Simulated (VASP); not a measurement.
# FeNi3 (Pm-3m) in VASP: further runs, part 2 of 2

VASP 6.6.1. Earlier steps stand in the parts before.

### 5 Single point, PBE, collinear spin, ferromagnetic start

INCAR

```
SYSTEM = FeNi3
  PREC = Accurate
  ENCUT = 520
  EDIFF = 1E-6
  ISMEAR = 0
  SIGMA = 0.1
  LREAL = .False.
  LASPH = .True.
  NELM = 150
  ALGO = Normal
  ISIF = 2
  LWAVE = .False.
  LCHARG = .True.
  ISPIN = 2
  MAGMOM = 3.2 3.2 0.75 0.75 0.75 0.75 0.75 0.75
  LORBIT = 11
  LMAXMIX = 4
  GGA = PE
  LELF = .True.
  LVHAR = .True.
  NBANDS = 52
```

KPOINTS

```
regular mesh
0
Gamma
  8 8 8
  0 0 0
```

POSCAR

```
FeNi3
1.0
   -3.5458853621      3.5458853621      0.0000000000
    0.0000000000      3.5458853621     -3.5458853621
   -3.5458853621      0.0000000000     -3.5458853621
Fe Ni
2 6
Direct
    0.0000000000      0.0000000000      0.0000000000
    0.5000000000      0.5000000000      0.5000000000
    0.0000000000      0.5000000000      0.0000000000
    0.5000000000      0.0000000000      0.5000000000
    0.5000000000      0.0000000000      0.0000000000
    0.0000000000      0.5000000000      0.5000000000
    0.0000000000      0.0000000000      0.5000000000
    0.5000000000      0.5000000000      0.0000000000
```

Potentials or basis: VASP PAW PBE potentials, release 64 (Fe, Ni).

Run with:

```console
$ cat potpaw_PBE.64/Fe/POTCAR potpaw_PBE.64/Ni/POTCAR > POTCAR
$ mpirun -np 1 vasp_std > vasp.out
```

OUTCAR:

```text
SYSTEM = FeNi3
   PREC = Accurate
   ENCUT = 520
   EDIFF = 1E-6
   ISMEAR = 0
   LREAL = .False.
   LASPH = .True.
   NELM = 150
   ISIF = 2
   ISPIN = 2
   LORBIT = 11
   GGA = PE

 ion  position               nearest neighbor table
   1  0.000  0.000  0.000-   3 2.51   5 2.51   7 2.51   4 2.51   6 2.51   7 2.51   3 2.51   6 2.51
                             8 2.51   4 2.51   5 2.51   8 2.51
   2  0.500  0.500  0.500-   4 2.51   6 2.51   8 2.51   3 2.51   5 2.51   8 2.51   4 2.51   5 2.51
                             7 2.51   3 2.51   6 2.51   7 2.51
   3  0.000  0.500  0.000-   1 2.51   6 2.51   8 2.51   2 2.51   6 2.51   7 2.51   1 2.51   5 2.51
                             7 2.51   2 2.51   5 2.51   8 2.51
   4  0.500  0.000  0.500-   2 2.51   5 2.51   7 2.51   1 2.51   5 2.51   8 2.51   2 2.51   6 2.51
                             8 2.51   1 2.51   6 2.51   7 2.51
   5  0.500  0.000  0.000-   1 2.51   4 2.51   8 2.51   2 2.51   4 2.51   7 2.51   2 2.51   3 2.51
                             8 2.51   1 2.51   3 2.51   7 2.51
   6  0.000  0.500  0.500-   2 2.51   3 2.51   7 2.51   1 2.51   3 2.51   8 2.51   1 2.51   4 2.51
                             7 2.51   2 2.51   4 2.51   8 2.51
   7  0.000  0.000  0.500-   1 2.51   4 2.51   6 2.51   1 2.51   3 2.51   5 2.51   2 2.51   3 2.51
                             6 2.51   2 2.51   4 2.51   5 2.51
   8  0.500  0.500  0.000-   2 2.51   3 2.51   5 2.51   2 2.51   4 2.51   6 2.51   1 2.51   4 2.51
                             5 2.51   1 2.51   3 2.51   6 2.51

  LATTYP: Found a face centered cubic cell.
 ALAT       =     7.0917707242
[... 2809 lines left out ...]
     0.000000000  3.545885362 -3.545885362     0.141008507  0.141008507 -0.141008507
    -3.545885362  0.000000000 -3.545885362    -0.141008507 -0.141008507 -0.141008507

 POSITION                                       TOTAL-FORCE (eV/Angst)
 -----------------------------------------------------------------------------------
      0.00000      0.00000      0.00000         0.000000     -0.000000     -0.000000
     -3.54589      3.54589     -3.54589         0.000000     -0.000000     -0.000000
      0.00000      1.77294     -1.77294         0.000000      0.000000      0.000000
     -3.54589      1.77294     -1.77294         0.000000     -0.000000      0.000000
     -1.77294      1.77294      0.00000         0.000000     -0.000000      0.000000
     -1.77294      1.77294     -3.54589         0.000000      0.000000     -0.000000
     -1.77294      0.00000     -1.77294        -0.000000      0.000000     -0.000000
     -1.77294      3.54589     -1.77294        -0.000000     -0.000000     -0.000000
 -----------------------------------------------------------------------------------
    total drift:                                0.000000      0.000000     -0.000000

  FREE ENERGIE OF THE ION-ELECTRON SYSTEM (eV)
  ---------------------------------------------------
  free  energy   TOTEN  =       -50.0003154601 eV

  energy  without entropy=      -49.9627270613  energy(sigma->0) =      -49.98152126

 total charge

# of ion       s       p       d       tot
------------------------------------------
    1        0.474   0.500   6.111   7.085
    2        0.474   0.500   6.111   7.085
    3        0.504   0.508   8.323   9.334
    4        0.504   0.508   8.323   9.334
    5        0.504   0.508   8.323   9.334
    6        0.504   0.508   8.323   9.334
    7        0.504   0.508   8.323   9.334
    8        0.504   0.508   8.323   9.334
--------------------------------------------------
tot          3.969   4.049  62.159  70.177

 magnetization (x)

# of ion       s       p       d       tot
------------------------------------------
    1        0.013  -0.000   2.903   2.915
    2        0.013  -0.000   2.903   2.915
    3       -0.015  -0.044   0.706   0.647
    4       -0.015  -0.044   0.706   0.647
    5       -0.015  -0.044   0.706   0.647
    6       -0.015  -0.044   0.706   0.647
    7       -0.015  -0.044   0.706   0.647
    8       -0.015  -0.044   0.706   0.647
--------------------------------------------------
tot         -0.065  -0.264  10.044   9.716
```

OSZICAR:

```text
N       E                     dE             d eps       ncg     rms          rms(c)
DAV:   1     0.593653579995E+03    0.59365E+03   -0.32677E+04  6168   0.206E+03
DAV:   2    -0.267639685267E+00   -0.59392E+03   -0.56618E+03  6032   0.405E+02
DAV:   3    -0.570955352842E+02   -0.56828E+02   -0.50296E+02  6172   0.162E+02
DAV:   4    -0.583922963743E+02   -0.12968E+01   -0.12883E+01  6524   0.287E+01
DAV:   5    -0.584153211232E+02   -0.23025E-01   -0.23023E-01  8772   0.308E+00    0.290E+01
DAV:   6    -0.527680879085E+02    0.56472E+01   -0.70913E+01  6348   0.979E+01    0.297E+01
DAV:   7    -0.590590647452E+02   -0.62910E+01   -0.43331E+01  6784   0.120E+02    0.383E+01
DAV:   8    -0.497037909096E+02    0.93553E+01   -0.14359E+01  6956   0.563E+01    0.784E+00
DAV:   9    -0.500651699403E+02   -0.36138E+00   -0.17647E+00  6904   0.120E+01    0.534E+00
DAV:  10    -0.500081987741E+02    0.56971E-01   -0.21416E-01  7292   0.978E+00    0.241E+00
DAV:  11    -0.499943977330E+02    0.13801E-01   -0.11541E-01  8416   0.327E+00    0.171E+00
DAV:  12    -0.500000052196E+02   -0.56075E-02   -0.23257E-02  6724   0.237E+00    0.579E-01
DAV:  13    -0.500002050503E+02   -0.19983E-03   -0.46018E-03  8156   0.889E-01    0.141E-01
DAV:  14    -0.500003284517E+02   -0.12340E-03   -0.83972E-04  6772   0.224E-01    0.946E-02
DAV:  15    -0.500003186002E+02    0.98514E-05   -0.43874E-05  8396   0.136E-01    0.331E-02
DAV:  16    -0.500003185459E+02    0.54297E-07   -0.18296E-05  8020   0.404E-02    0.156E-02
DAV:  17    -0.500003160067E+02    0.25392E-05   -0.19030E-06  4180   0.168E-02    0.445E-03
DAV:  18    -0.500003154601E+02    0.54666E-06   -0.57134E-07  3344   0.795E-03
   1 F= -.50000315E+02 E0= -.49981521E+02  d E =-.375884E-01  mag=     9.6551
```

Wall time 7.2 min (1 thread of Intel Xeon 6975P-C, shared host); peak memory 0.41 GiB.

Results:

```
Free energy                                           : -50.0003 eV
Pressure                                              : -0.2 GPa
Net moment                                            : 9.65 μB per cell
Site moments                                          : Fe +2.92; Ni +0.65 μB
Valence electrons inside the program's atomic spheres : Fe 7.08; Ni 9.33
```

Levels at points of the mesh, in eV from the Fermi level:
Spin up:
| k point | band 40 | band 41 | band 42 | band 43 | band 44 | band 45 | band 46 | band 47 |
| --- | --- | --- | --- | --- | --- | --- | --- | --- |
| (0.00, 0.00, 0.00) | -0.64 | -0.64 | -0.50 | -0.50 | -0.50 | -0.37 | 2.25 | 2.25 |
| (0.50, 0.00, 0.00) | -0.83 | -0.76 | -0.76 | 1.99 | 1.99 | 1.99 | 1.99 | 2.13 |
| (0.50, 0.50, 0.00) | -1.06 | -0.73 | -0.64 | 0.72 | 0.72 | 0.76 | 0.78 | 7.47 |
Spin down:
```csv
k point,band 29,band 30,band 31,band 32,band 33,band 34,band 35,band 36,band 37,band 38
"(0.00, 0.00, 0.00)",0.00,0.07,0.07,0.07,0.29,0.29,0.29,0.79,0.79,0.79
"(0.50, 0.00, 0.00)",-0.84,-0.84,-0.84,-0.84,0.12,0.12,0.27,0.27,0.27,0.27
"(0.50, 0.50, 0.00)",-0.94,-0.85,-0.80,-0.66,-0.40,-0.12,-0.12,0.17,0.17,0.29
```

### 6 Summary

```tsv
cell	k mesh	gap on the mesh (eV)	pressure (GPa)	moment (μB)
a = 3.685 Å, 4 atoms	12 × 12 × 12	none	-17.1	4.96
a = 3.510 Å, 4 atoms	6 × 6 × 6	none	6.1	4.86
a = 3.615 Å, 4 atoms	12 × 12 × 12	none	-10.0	4.85
a = 5.015 Å, angles 60.0°, 8 atoms	8 × 8 × 8	none	-0.2	9.65
```

Alike in all rows: task single point; level PBE; potentials or basis VASP PAW PBE potentials, release 64 (Fe, Ni); spin collinear, ferromagnetic start; cutoff (eV) 520; smearing gaussian 0.1 eV.

Total energies depend on the potentials used, so only differences within one code and one set of settings carry meaning.
